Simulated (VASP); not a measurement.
# ZnS (Cm) in VASP: notebook, part 2 of 2

VASP 6.6.1. Earlier steps stand in the parts before.

## 4. Single point, r2SCAN (atom 1 (Zn) moved -0.150 Å along Cartesian [1 -1 0])

The input, POSCAR:

```
ZnS
1.0
    5.3890263884      0.0000000000      0.0000000000
    0.0000000000     -5.3890263884      0.0000000000
    0.0000000000      0.0000000000     -5.3890263884
Zn S
4 4
Direct
   -0.0196818515     -0.0196818515      0.0000000000
    0.5000000000      0.5000000000      0.0000000000
    0.5000000000      0.0000000000      0.5000000000
    0.0000000000      0.5000000000      0.5000000000
    0.7500000000      0.7500000000      0.7500000000
    0.2500000000      0.2500000000      0.7500000000
    0.2500000000      0.7500000000      0.2500000000
    0.7500000000      0.2500000000      0.2500000000
```

The input, INCAR.step1:

```
SYSTEM = ZnS
ALGO     = Normal         ! electronic algorithm
EDIFF    = 1E-4           ! SCF threshold, eV
ENCUT    = 520            ! plane-wave cutoff, eV
GGA      = PE             ! functional
ISMEAR   = 0              ! smearing method
LASPH    = .True.         ! aspherical terms in the spheres
LCHARG   = .False.        ! write CHGCAR
LREAL    = .False.        ! projectors in reciprocal space
LWAVE    = .True.         ! write WAVECAR
NBANDS   = 46             ! bands
NELM     = 100            ! most SCF steps
PREC     = Accurate       ! precision mode
SIGMA    = 0.05           ! smearing width, eV
```

The input, INCAR.step2:

```
SYSTEM = ZnS
ALGO     = Normal         ! electronic algorithm
EDIFF    = 1E-6           ! SCF threshold, eV
ENCUT    = 520            ! plane-wave cutoff, eV
ISIF     = 2              ! what is computed and relaxed
ISMEAR   = 0              ! smearing method
ISTART   = 1            
LASPH    = .True.         ! aspherical terms in the spheres
LCHARG   = .False.        ! write CHGCAR
LMIXTAU  = .True.       
LREAL    = .False.        ! projectors in reciprocal space
LWAVE    = .False.        ! write WAVECAR
METAGGA  = R2SCAN         ! meta-GGA
NBANDS   = 46             ! bands
NELM     = 100            ! most SCF steps
PREC     = Accurate       ! precision mode
SIGMA    = 0.05           ! smearing width, eV
```

The input, KPOINTS:

```
k-points
0
Gamma
  4 4 4
  0 0 0
```

Potentials or basis: VASP PAW PBE potentials, release 64 (Zn, S).

The run is started by

```
> cat potpaw_PBE.64/Zn/POTCAR potpaw_PBE.64/S/POTCAR > POTCAR
> cp INCAR.step1 INCAR
> mpirun -np 1 vasp_std > vasp.out
> cp INCAR.step2 INCAR
> mpirun -np 1 vasp_std > vasp.out
```

OUTCAR:

```text
SYSTEM = ZnS
   EDIFF = 1E-6
   ENCUT = 520
   ISIF = 2
   ISMEAR = 0
   ISTART = 1
   LASPH = .True.
   LREAL = .False.
   METAGGA = R2SCAN
   NELM = 100
   PREC = Accurate

 ion  position               nearest neighbor table
   1  0.980  0.980  0.000-   5 2.21   7 2.34   8 2.34   6 2.46
   2  0.500  0.500  0.000-   5 2.33   6 2.33   7 2.33   8 2.33
   3  0.500  0.000  0.500-   5 2.33   6 2.33   7 2.33   8 2.33
   4  0.000  0.500  0.500-   5 2.33   6 2.33   7 2.33   8 2.33
   5  0.750  0.750  0.750-   1 2.21   2 2.33   3 2.33   4 2.33
   6  0.250  0.250  0.750-   2 2.33   3 2.33   4 2.33   1 2.46
   7  0.250  0.750  0.250-   2 2.33   3 2.33   4 2.33   1 2.34
   8  0.750  0.250  0.250-   2 2.33   3 2.33   4 2.33   1 2.34

  LATTYP: Found a simple cubic cell.
 ALAT       =     5.3890263884

  Lattice vectors:

 A1 = (   5.3890263884,   0.0000000000,   0.0000000000)
 A2 = (   0.0000000000,  -5.3890263884,   0.0000000000)
 A3 = (   0.0000000000,   0.0000000000,  -5.3890263884)

Analysis of symmetry for initial positions (statically):
=====================================================================
 Subroutine PRICEL returns:
 Original cell was already a primitive cell.

 Routine SETGRP: Setting up the symmetry group for a
 simple cubic supercell.

 Subroutine GETGRP returns: Found  2 space group operations
 (whereof  2 operations were pure point group operations)
 out of a pool of 48 trial point group operations.

The static configuration has the point symmetry C_1h.

Analysis of symmetry for dynamics (positions and initial velocities):
=====================================================================
 Subroutine PRICEL returns:
 Original cell was already a primitive cell.

 Routine SETGRP: Setting up the symmetry group for a
 simple cubic supercell.

 Subroutine GETGRP returns: Found  2 space group operations
 (whereof  2 operations were pure point group operations)
 out of a pool of 48 trial point group operations.

The dynamic configuration has the point symmetry C_1h.

 Subroutine INISYM returns: Found  2 space group operations
[... 133 lines left out ...]
   METAGGA = R2SCAN    functional components
   LHFCALC =     F    Hartree Fock is set to
   AEXX    =    0.0000 exact exchange contribution
   IVDW    =     0    specifies the selected vdW correction
   LEPSILON=     F    determine dielectric tensor
   LRPA    =     F    only Hartree local field effects (RPA)
 non-spin polarized calculation
 Gauss-broadening in eV      SIGMA  =   0.05
  energy-cutoff  :      520.00
  volume of cell :      156.51
 maximum number of plane-waves:      4238
   NGX = 21   NGY = 21   NGZ = 21

 number of electron      72.0000055 magnetization

 Free energy of the ion-electron system (eV)
  ---------------------------------------------------
  ext. energy  EPLUGINS =         0.00000000
  ---------------------------------------------------
  free energy    TOTEN  =       -75.38429702 eV

  energy without entropy =      -75.38429702  energy(sigma->0) =      -75.38429702

 E-fermi :   2.1629     XC(G=0): -10.3256

 val. band max:        1.9426312784   @ k =   0.0000   0.0000   0.0000
 cond. band min:       4.6128201876   @ k =   0.0000   0.0000   0.0000
 fundamental gap:      2.6701889092
 Fermi energy:         2.1629075518

 k-point     1 :       0.0000    0.0000    0.0000
  band No.  band energies     occupation
      1     -11.8553      2.00000
      2     -10.7044      2.00000
      3     -10.5381      2.00000
      4     -10.3795      2.00000
      5      -4.7281      2.00000
      6      -4.6748      2.00000
[... 1165 lines left out ...]
     45       9.3007      0.00000
     46       9.3126      0.00000

------------------------ aborting loop because EDIFF is reached ----------------------------------------

  FORCE on cell =-STRESS in cart. coord.  units (eV):
  Direction    XX          YY          ZZ          XY          YZ          ZX
  --------------------------------------------------------------------------------------
  -------------------------------------------------------------------------------------
  Total        0.2171896      0.2171896      0.4060163     -0.2596432      0.6345428     -0.6345491
  in kB        2.2234058      2.2234058      4.1564553     -2.6580105      6.4959182     -6.4959835
  external PRESSURE =       2.8677556 kB  Pullay stress =       0.0000000 kB

 VOLUME and BASIS-vectors are now :
 -----------------------------------------------------------------------------
  energy-cutoff  :      520.00
  volume of cell :      156.51
      direct lattice vectors                 reciprocal lattice vectors
     5.389026388  0.000000000  0.000000000     0.185562276  0.000000000  0.000000000
     0.000000000 -5.389026388  0.000000000     0.000000000 -0.185562276  0.000000000
     0.000000000  0.000000000 -5.389026388     0.000000000  0.000000000 -0.185562276

 POSITION                                       TOTAL-FORCE (eV/Angst)
 -----------------------------------------------------------------------------------
      5.28296     -5.28296      0.00000         0.771135     -0.771135     -0.274235
      2.69451     -2.69451      0.00000        -0.133641      0.133641      0.004457
      2.69451      0.00000     -2.69451        -0.133027     -0.156463     -0.001915
      0.00000     -2.69451     -2.69451         0.156463      0.133027     -0.001915
      4.04177     -4.04177     -4.04177        -0.412631      0.412631      0.429115
      1.34726     -1.34726     -4.04177        -0.215199      0.215199     -0.188929
      1.34726     -4.04177     -1.34726        -0.034363     -0.001262      0.016712
      4.04177     -1.34726     -1.34726         0.001262      0.034363      0.016712
 -----------------------------------------------------------------------------------
    total drift:                                0.007993     -0.007993     -0.002113

  FREE ENERGIE OF THE ION-ELECTRON SYSTEM (eV)
  ---------------------------------------------------
  free  energy   TOTEN  =       -75.3842970158 eV

  energy  without entropy=      -75.3842970158  energy(sigma->0) =      -75.38429702
```

OSZICAR.step1:

```text
N       E                     dE             d eps       ncg     rms          rms(c)
DAV:   1     0.591562100562E+03    0.59156E+03   -0.33039E+04  2208   0.189E+03
DAV:   2     0.508007392360E+02   -0.54076E+03   -0.51945E+03  2224   0.435E+02
DAV:   3    -0.254196067096E+02   -0.76220E+02   -0.75102E+02  2446   0.152E+02
DAV:   4    -0.289617568293E+02   -0.35422E+01   -0.35292E+01  2678   0.331E+01
DAV:   5    -0.290192498143E+02   -0.57493E-01   -0.57471E-01  2548   0.424E+00    0.142E+01
DAV:   6    -0.272594201044E+02    0.17598E+01   -0.37039E+00  3362   0.420E+01    0.109E+01
DAV:   7    -0.273234620343E+02   -0.64042E-01   -0.39066E+00  2430   0.778E+00    0.497E+00
DAV:   8    -0.272885235932E+02    0.34938E-01   -0.22607E-01  2796   0.481E+00    0.181E+00
DAV:   9    -0.272903400514E+02   -0.18165E-02   -0.43655E-02  2836   0.277E+00    0.401E-01
DAV:  10    -0.272907249716E+02   -0.38492E-03   -0.39764E-03  2752   0.944E-01    0.227E-01
DAV:  11    -0.272910522712E+02   -0.32730E-03   -0.55235E-04  2324   0.387E-01    0.848E-02
DAV:  12    -0.272912212322E+02   -0.16896E-03   -0.32606E-04  1894   0.198E-01    0.545E-02
DAV:  13    -0.272912191590E+02    0.20732E-05   -0.43784E-05  1368   0.568E-02
   1 F= -.27291219E+02 E0= -.27291219E+02  d E =-.108587E-16
```

Run time: 12 min. Hardware: 1 thread of Intel Xeon 8259CL, shared host; peak memory 0.33 GiB.

What came out:

* Free energy: -75.3843 eV
* Pressure: 0.3 GPa
* Largest force: 1.125 eV/Å
* Band gap on the k mesh: 2.67 eV

Forces in eV/Å, atoms in the order of the input:
```
Zn   0.771 -0.771 -0.274
Zn  -0.134  0.134  0.004
Zn  -0.133 -0.156 -0.002
Zn   0.156  0.133 -0.002
S   -0.413  0.413  0.429
S   -0.215  0.215 -0.189
S   -0.034 -0.001  0.017
S    0.001  0.034  0.017
```

Caveat: the cell differs from its parent crystal (atom 1 (Zn) moved -0.150 Å along Cartesian [1 -1 0]); the PAW data sets were made with another functional, which shifts forces and pressure a little.

## 5. The runs side by side

```csv
cell,gap on the mesh (eV),pressure (GPa),largest force (eV/Å)
"as given, atomic positions A",2.59,1.0,2.64
"as given, atomic positions B",2.64,0.6,1.78
"as given, atomic positions C",2.67,0.3,1.12
```

Alike in all rows: task single point; level r2SCAN; potentials or basis VASP PAW PBE potentials, release 64 (Zn, S); no spin polarisation; k mesh 4 × 4 × 4; cutoff (eV) 520; smearing gaussian 0.05 eV.

Caveats: the PAW data sets were made with another functional, which shifts forces and pressure a little.

Absolute energies hang on the potentials; compare differences alone.
